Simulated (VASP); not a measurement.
# MnS (I-4m2) in VASP: single point with PBEsol

Aim: the single point of MnS with PBEsol.

Program: VASP 6.6.1. These are calculated values, not measurements. Logs are shortened: lines on timing, memory, paths and dates and some standing lists are left out, and cuts for length are marked.

**1. The cell of the first run**

It takes space group I-4m2 (No. 119, tetragonal). Conventional cell: a = 3.960 Å, b = 3.960 Å, c = 5.880 Å, α = 90.00°, β = 90.00°, γ = 90.00°. Within 3.3 Å of Mn (site symmetry -4m2) lie 4 S at 2.47 Å. S (site symmetry -4m2) has 4 Mn at 2.47 Å within 3.3 Å.

**2. Single point, PBEsol, collinear spin, ferromagnetic start (strain +0.0500 x Voigt [0, 1, 0, 0, 0, 0])**

INCAR reads:

```
PREC = Accurate
ENCUT = 520
EDIFF = 1E-6
ISMEAR = 0
SIGMA = 0.15
LREAL = False
LASPH = True
NELM = 150
ALGO = Normal
ISIF = 2
LWAVE = False
LCHARG = True
ISPIN = 2
MAGMOM = 4.52 0.12
LORBIT = 11
LMAXMIX = 4
GGA = PS
LELF = True
LVHAR = True
NBANDS = 20
```

KPOINTS reads:

```
Automatic mesh
0
Gamma
  14 14 14
```

POSCAR reads:

```
MnS
1.0
    0.0000000000      2.9400000000      2.8000000000
    2.8000000000      0.0000000000      2.8000000000
    2.8000000000      2.9400000000      0.0000000000
Mn S
1 1
Direct
    0.0000000000      0.0000000000      0.0000000000
    0.7500000000      0.7500000000      0.7500000000
```

Potentials or basis: VASP PAW PBE potentials, release 64 (Mn_pv, S).

Launch:

```
> cat potpaw_PBE.64/Mn_pv/POTCAR potpaw_PBE.64/S/POTCAR > POTCAR
> mpirun -np 1 vasp_std > vasp.out
```

OUTCAR:

```text
PREC = Accurate
   ENCUT = 520
   EDIFF = 1E-6
   ISMEAR = 0
   LREAL = False
   LASPH = True
   NELM = 150
   ISIF = 2
   ISPIN = 2
   LORBIT = 11
   GGA = PS

 ion  position               nearest neighbor table
   1  0.000  0.000  0.000-   2 2.47   2 2.47   2 2.47   2 2.47
   2  0.750  0.750  0.750-   1 2.47   1 2.47   1 2.47   1 2.47

  LATTYP: Found a body centered tetragonal cell.
 ALAT       =     3.9597979746
 C/A-ratio  =     1.4849242405

  Lattice vectors:

 A1 = (   0.0000000000,  -2.9400000000,   2.8000000000)
 A2 = (   0.0000000000,  -2.9400000000,  -2.8000000000)
 A3 = (   2.8000000000,   2.9400000000,   0.0000000000)

Analysis of symmetry for initial positions (statically):
=====================================================================
 Subroutine PRICEL returns:
 Original cell was already a primitive cell.

 Routine SETGRP: Setting up the symmetry group for a
 body centered tetragonal supercell.

 Subroutine GETGRP returns: Found  8 space group operations
 (whereof  8 operations were pure point group operations)
 out of a pool of 16 trial point group operations.

The static configuration has the point symmetry D_2d.

Analysis of symmetry for dynamics (positions and initial velocities):
=====================================================================
 Subroutine PRICEL returns:
 Original cell was already a primitive cell.

 Routine SETGRP: Setting up the symmetry group for a
 body centered tetragonal supercell.

 Subroutine GETGRP returns: Found  8 space group operations
 (whereof  8 operations were pure point group operations)
 out of a pool of 16 trial point group operations.

The dynamic configuration has the point symmetry D_2d.

Analysis of structural, dynamic, and magnetic symmetry:
=====================================================================
 Subroutine PRICEL returns:
 Original cell was already a primitive cell.

 Routine SETGRP: Setting up the symmetry group for a
 body centered tetragonal supercell.

 Subroutine GETGRP returns: Found  8 space group operations
 (whereof  8 operations were pure point group operations)
 out of a pool of 16 trial point group operations.

The overall configuration has the point symmetry D_2d.

 Subroutine INISYM returns: Found  8 space group operations
 (whereof  8 operations are pure point group operations),
 and found     1 'primitive' translations

----------------------------------------------------------------------------------------

                                     Primitive cell

  volume of cell :      46.0992

  direct lattice vectors                    reciprocal lattice vectors
     0.000000000  2.940000000  2.800000000    -0.178571429  0.170068027  0.178571429
     2.800000000  0.000000000  2.800000000     0.178571429 -0.170068027  0.178571429
     2.800000000  2.940000000  0.000000000     0.178571429  0.170068027 -0.178571429

  length of vectors
     4.060000000  3.959797975  4.060000000     0.304464520  0.304464520  0.304464520

  position of ions in fractional coordinates (direct lattice)
     0.000000000  0.000000000  0.000000000
     0.750000000  0.750000000  0.750000000

  ion indices of the primitive-cell ions
   primitive index   ion index
                 1           1
                 2           2

----------------------------------------------------------------------------------------

 KPOINTS: Automatic mesh

Automatic generation of k-mesh.
 Grid dimensions read from file:
 generate k-points for:   14   14   14

 Generating k-lattice:

  Cartesian coordinates                     Fractional coordinates (reciprocal lattice)
    -0.012755102  0.012147716  0.012755102     0.071428571  0.000000000  0.000000000
     0.012755102 -0.012147716  0.012755102     0.000000000  0.071428571  0.000000000
     0.012755102  0.012147716 -0.012755102     0.000000000  0.000000000  0.071428571

  Length of vectors
     0.021747466  0.021747466  0.021747466

  Shift w.r.t. Gamma in fractional coordinates (k-lattice)
     0.000000000  0.000000000  0.000000000

 Subroutine IBZKPT returns following result:
 ===========================================

 Found    244 irreducible k-points:

 Following reciprocal coordinates:
            Coordinates               Weight
  0.000000  0.000000  0.000000      1.000000
  0.071429  0.000000  0.000000      8.000000
  0.142857  0.000000  0.000000      8.000000
  0.214286  0.000000 -0.000000      8.000000
  0.285714  0.000000  0.000000      8.000000
  0.357143  0.000000 -0.000000      8.000000
[... 16 lines left out ...]
  0.214286  0.142857  0.000000     16.000000
  0.285714  0.142857 -0.000000     16.000000
 [... further k-points ...]
   k-points           NKPTS =    244   k-points in BZ     NKDIM =    244   number of bands    NBANDS=     20
   number of dos      NEDOS =    301   number of ions     NIONS =      2
   total plane-waves  NPLWV =  27000
   dimension x,y,z NGX =    30 NGY =   30 NGZ =   30
   dimension x,y,z NGXF=    60 NGYF=   60 NGZF=   60
   ions per type =               1   1
   NGX,Y,Z   is equivalent  to a cutoff of  12.28, 12.60, 12.28 a.u.
   NGXF,Y,Z  is equivalent  to a cutoff of  24.57, 25.19, 24.57 a.u.
 SYSTEM =  unknown system
   PREC   = accura    normal or accurate (medium, high low for compatibility)
   ISTART =      0    job   : 0-new  1-cont  2-samecut
   ICHARG =      2    charge: 1-file 2-atom 10-const
   ISPIN  =      2    spin polarized calculation?
   LNONCOLLINEAR =      F non collinear calculations
   LSORBIT =      F    spin-orbit coupling
   LASPH  =      T    aspherical Exc in radial PAW
   ENCUT  =  520.0 eV  38.22 Ry    6.18 a.u.   7.55  7.36  7.55*2*pi/ulx,y,z
   NELM   =    150;   NELMIN=  2; NELMDL= -5     # of ELM steps
   EDIFF  = 0.1E-05   stopping-criterion for ELM
   LREAL  =      F    real-space projection
   EDIFFG = 0.1E-04   stopping-criterion for IOM
   NSW    =      0    number of steps for IOM
   IBRION =     -1    ionic relax: 0-MD 1-quasi-New 2-CG
   NFREE  =      0    steps in history (QN), initial steepest desc. (CG)
   ISIF   =      2    stress and relaxation
   ISYM   =      2    0-nonsym 1-usesym 2-fastsym
   POTIM  = 0.5000    time-step for ionic-motion
   TEBEG  =    0.0;   TEEND  =   0.0 temperature during run
   PSTRESS=    0.0 pullay stress
   NELECT =      19.0000    total number of electrons
   NUPDOWN=      -1.0000    fix difference up-down
   EMIN   =  10.00;   EMAX   =-10.00  energy-range for DOS
   EFERMI =   0.00;   METHOD = LEGACY
   ISMEAR =     0;   SIGMA  =   0.15  broadening in eV -4-tet -1-fermi 0-gaus
   EFERMI_NEDOS =   21; number of points for ismear=-14 and -15
   IALGO  =     38    algorithm
   IMIX   =      4    mixing-type and parameters
     AMIX     =   0.40;   BMIX     =  1.00
     AMIX_MAG =   1.60;   BMIX_MAG =  1.00
  volume/ion in A,a.u.               =      23.05       155.55
  Fermi-wavevector in a.u.,A,eV,Ry     =   1.218321  2.302292 20.195195  1.484305
  Thomas-Fermi vector in A             =   2.353611
   LORBIT       =     11    0 simple, 1 ext, 2 COOP (PROOUT), +10 PAW based schemes
   GGA     = PS    functional components
   LHFCALC =     F    Hartree Fock is set to
   AEXX    =    0.0000 exact exchange contribution
   IVDW    =     0    specifies the selected vdW correction
   LEPSILON=     F    determine dielectric tensor
   LRPA    =     F    only Hartree local field effects (RPA)
 spin polarized calculation
 Gauss-broadening in eV      SIGMA  =   0.15
  energy-cutoff  :      520.00
  volume of cell :       46.10
 maximum number of plane-waves:      1271
   NGX = 15   NGY = 15   NGZ = 15

 number of electron      19.0000001 magnetization       4.9656993

 Free energy of the ion-electron system (eV)
  ---------------------------------------------------
  ext. energy  EPLUGINS =         0.00000000
  ---------------------------------------------------
  free energy    TOTEN  =       -14.71128940 eV

  energy without entropy =      -14.70648050  energy(sigma->0) =      -14.70888495

 E-fermi :   3.9711     XC(G=0):  -9.2936

 val. band max:        3.9499448784   @ k =  -0.1429   0.0000   0.0714
 cond. band min:       3.9849722700   @ k =   0.0000   0.0000   0.0000
 fundamental gap:      0.0350273917
 Fermi energy:         3.9710794738

 spin component 1

 k-point     1 :       0.0000    0.0000    0.0000
  band No.  band energies     occupation
      1     -46.6755      1.00000
      2     -46.6755      1.00000
      3     -46.6557      1.00000
      4      -9.6602      1.00000
      5      -0.8009      1.00000
      6      -0.7313      1.00000
[... 12 lines left out ...]
     19      15.4420      0.00000
     20      15.5706      0.00000

 k-point     2 :       0.0714    0.0000    0.0000
  band No.  band energies     occupation
      1     -46.6756      1.00000
      2     -46.6755      1.00000
      3     -46.6557      1.00000
      4      -9.6321      1.00000
      5      -0.8213      1.00000
      6      -0.7480      1.00000
[... 12 lines left out ...]
     19      15.4886      0.00000
     20      16.0302      0.00000

 k-point     3 :       0.1429    0.0000    0.0000
  band No.  band energies     occupation
      1     -46.6759      1.00000
      2     -46.6755      1.00000
      3     -46.6559      1.00000
      4      -9.5517      1.00000
      5      -0.9348      1.00000
      6      -0.7344      1.00000
[... 12 lines left out ...]
     19      15.1666      0.00000
     20      16.8766      0.00000

 k-point     4 :       0.2143    0.0000   -0.0000
  band No.  band energies     occupation
      1     -46.6763      1.00000
      2     -46.6756      1.00000
      3     -46.6561      1.00000
      4      -9.4314      1.00000
      5      -1.1053      1.00000
      6      -0.6997      1.00000
[... 429 lines left out ...]
 k-point    23 :       0.2143    0.1429    0.0000
  band No.  band energies     occupation
      1     -46.6763      1.00000
      2     -46.6758      1.00000
      3     -46.6560      1.00000
      4      -9.4203      1.00000
      5      -1.1023      1.00000
      6      -0.7033      1.00000
[... 12 lines left out ...]
     19      16.3839      0.00000
     20      17.3771      0.00000

 k-point    24 :       0.2857    0.1429   -0.0000
  band No.  band energies     occupation
      1     -46.6767      1.00000
      2     -46.6759      1.00000
      3     -46.6561      1.00000
      4      -9.2987      1.00000
      5      -1.2395      1.00000
      6      -0.6650      1.00000
[... 12 lines left out ...]
     19      15.9676      0.00000
     20      18.3210      0.00000

 [... further k-points ...]

 spin component 2

 k-point     1 :       0.0000    0.0000    0.0000
  band No.  band energies     occupation
      1     -42.0859      1.00000
      2     -42.0859      1.00000
      3     -42.0718      1.00000
      4      -9.3411      1.00000
      5       0.8056      1.00000
      6       0.9033      1.00000
[... 12 lines left out ...]
     19      16.3892      0.00000
     20      16.6285      0.00000

 k-point     2 :       0.0714    0.0000    0.0000
  band No.  band energies     occupation
      1     -42.0860      1.00000
      2     -42.0859      1.00000
      3     -42.0719      1.00000
      4      -9.3148      1.00000
      5       0.7332      1.00000
      6       0.8566      1.00000
[... 12 lines left out ...]
     19      16.3637      0.00000
     20      17.0845      0.00000

 k-point     3 :       0.1429    0.0000    0.0000
  band No.  band energies     occupation
      1     -42.0864      1.00000
      2     -42.0860      1.00000
      3     -42.0721      1.00000
      4      -9.2398      1.00000
      5       0.4410      1.00000
      6       0.8433      1.00000
[... 12 lines left out ...]
     19      16.0619      0.00000
     20      17.9818      0.00000

 k-point     4 :       0.2143    0.0000   -0.0000
  band No.  band energies     occupation
      1     -42.0870      1.00000
      2     -42.0861      1.00000
      3     -42.0724      1.00000
      4      -9.1277      1.00000
      5       0.0523      1.00000
      6       0.8405      1.00000
[... 429 lines left out ...]
 k-point    23 :       0.2143    0.1429    0.0000
  band No.  band energies     occupation
      1     -42.0871      1.00000
      2     -42.0864      1.00000
      3     -42.0722      1.00000
      4      -9.1170      1.00000
      5       0.1636      1.00000
      6       0.7729      1.00000
[... 12 lines left out ...]
     19      17.2723      0.00000
     20      18.3439      0.00000

 k-point    24 :       0.2857    0.1429   -0.0000
  band No.  band energies     occupation
      1     -42.0877      1.00000
      2     -42.0865      1.00000
      3     -42.0724      1.00000
      4      -9.0038      1.00000
      5      -0.1492      1.00000
      6       0.7652      1.00000
[... 12 lines left out ...]
     19      16.9120      0.00000
     20      19.2768      0.00000

 [... further k-points ...]

------------------------ aborting loop because EDIFF is reached ----------------------------------------

  FORCE on cell =-STRESS in cart. coord.  units (eV):
  Direction    XX          YY          ZZ          XY          YZ          ZX
  --------------------------------------------------------------------------------------
  -------------------------------------------------------------------------------------
  Total       -1.0927714     -1.4294358     -1.0927714      0.0000000      0.0000000      0.0000000
  in kB      -37.9792625    -49.6800309    -37.9792625      0.0000000      0.0000000      0.0000000
  external PRESSURE =     -41.8795187 kB  Pullay stress =       0.0000000 kB

 VOLUME and BASIS-vectors are now :
 -----------------------------------------------------------------------------
  energy-cutoff  :      520.00
  volume of cell :       46.10
      direct lattice vectors                 reciprocal lattice vectors
     0.000000000  2.940000000  2.800000000    -0.178571429  0.170068027  0.178571429
     2.800000000  0.000000000  2.800000000     0.178571429 -0.170068027  0.178571429
     2.800000000  2.940000000  0.000000000     0.178571429  0.170068027 -0.178571429

 POSITION                                       TOTAL-FORCE (eV/Angst)
 -----------------------------------------------------------------------------------
      0.00000      0.00000      0.00000         0.000000     -0.000000     -0.000000
      4.20000      4.41000      4.20000        -0.000000      0.000000      0.000000
 -----------------------------------------------------------------------------------
    total drift:                                0.000000      0.000001      0.000000

  FREE ENERGIE OF THE ION-ELECTRON SYSTEM (eV)
  ---------------------------------------------------
  free  energy   TOTEN  =       -14.7112893965 eV

  energy  without entropy=      -14.7064805000  energy(sigma->0) =      -14.70888495

 total charge

# of ion       s       p       d       tot
------------------------------------------
    1        0.254   6.196   4.884  11.335
    2        1.310   2.406   0.000   3.715
--------------------------------------------------
tot          1.564   8.602   4.884  15.050

 magnetization (x)

# of ion       s       p       d       tot
------------------------------------------
    1        0.049   0.061   4.255   4.365
    2        0.011   0.072   0.000   0.082
--------------------------------------------------
tot          0.059   0.133   4.255   4.448
```

Wall time 4.1 min (1 thread of Intel Xeon Platinum 8488C (Sapphire Rapids), shared host); peak memory 0.44 GiB.

What came out:

```yaml
Free_energy: -14.7113 eV
Pressure: -4.2 GPa
Band_gap_on_the_k_mesh: zero (filled and empty bands overlap)
Net_moment: 4.97 μB per cell
Site_moments: Mn +4.37; S +0.08 μB
Valence_electrons_inside_the_program's_atomic_spheres: Mn 11.34; S 3.71
```

Levels at points of the mesh, in eV from the Fermi level:
Spin up:
| k point | band 9 | band 10 | band 11 | band 12 | band 13 | band 14 | band 15 | band 16 |
| --- | --- | --- | --- | --- | --- | --- | --- | --- |
| (0.00, 0.00, 0.00) | -3.17 | 0.01 | 0.15 | 0.15 | 0.67 | 5.69 | 5.73 | 5.73 |
| (0.50, 0.00, 0.00) | -3.09 | -2.91 | -0.91 | -0.78 | 2.66 | 5.95 | 6.33 | 6.53 |
| (0.50, 0.50, 0.00) | -3.02 | -2.68 | -2.27 | -2.09 | 2.51 | 4.00 | 8.80 | 9.83 |
| (0.50, 0.00, 0.50) | -3.01 | -2.81 | -2.11 | -2.11 | 2.72 | 4.40 | 8.23 | 10.34 |
Spin down:
```csv
k point,band 4,band 5,band 6,band 7,band 8,band 9,band 10,band 11
"(0.00, 0.00, 0.00)",-13.31,-3.17,-3.07,-3.07,0.78,0.92,1.71,2.83
"(0.50, 0.00, 0.00)",-12.72,-4.92,-3.15,-2.94,0.89,0.96,1.02,1.97
"(0.50, 0.50, 0.00)",-12.51,-4.78,-3.26,-3.21,0.13,0.86,1.27,1.32
"(0.50, 0.00, 0.50)",-12.58,-4.94,-3.02,-3.02,0.04,0.81,1.25,1.30
```

Caveat: the cell differs from its parent crystal (strain +0.0500 x Voigt [0, 1, 0, 0, 0, 0]); the cell stands under tension; the PAW data sets were made with another functional, which shifts forces and pressure a little; a cell with one magnetic atom can't hold antiferromagnetic order, which such compounds often take; semilocal functionals often make such compounds metallic where correlation or magnetic order opens a gap, which also shifts bond lengths.

The gap in the log of VASP goes by the Fermi energy; the results here count the filled bands.